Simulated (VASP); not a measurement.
Write the native input for VASP 6.6.1 that does the following.

```yaml
Task: electric field gradients
Functional: LDA
Potentials_or_basis: VASP PAW LDA potentials, release 64 (C)
Cutoff: 520 eV
k_mesh: 17 × 17 × 9
Occupations: fermi-dirac, width 0.03 eV
Spin: no spin polarisation
Dipole_correction: no
Further_INCAR_settings: ALGO = Normal; EDIFF = 1e-08; NBANDS = 11
```

The structure of C lies in POSCAR:

```
C
1.0
    2.1302003983      0.0000000000      0.0000000000
   -1.0651001991      1.8448076601      0.0000000000
    0.0000000000      0.0000000000      3.5414822596
C
2
Direct
    0.3333333333      0.6666666667      0.2500000000
    0.6666666667      0.3333333333      0.7500000000
```

These files were run (other wordings do the same):

INCAR

```
SYSTEM = C
ALGO = Normal ; EDIFF = 1E-8
ENCUT = 520 ; GGA_COMPAT = .False.
ISIF = 2 ; ISMEAR = -1
LASPH = .True. ; LCHARG = .False.
LEFG = .True. ; LREAL = .False.
LWAVE = .False. ; NBANDS = 11
NELM = 120 ; PREC = Accurate
SIGMA = 0.03
```

KPOINTS

```
k-points
0
Gamma
  17 17 9
  0 0 0
```

Potentials or basis: VASP PAW LDA potentials, release 64 (C).

Launch:

```bash
$ cat potpaw_LDA.64/C/POTCAR > POTCAR
$ mpirun -np 1 vasp_std > vasp.out
```

Results of the run:

```json
{"Pressure": "-10.8 GPa", "Band gap on the k mesh": "zero (bands 4 and 5 overlap by 10.65 eV)", "Largest electric field gradient by atom": "C -1.3 V/Å²"}
```

Caveat: the cell stands under tension; without QUAD_EFG the Cq values of the log hold for a quadrupole moment of 1 mb, not for the nuclei.

It took 12 s on 1 thread of Intel Xeon 8481C (shared host), peak memory 0.13 GiB.
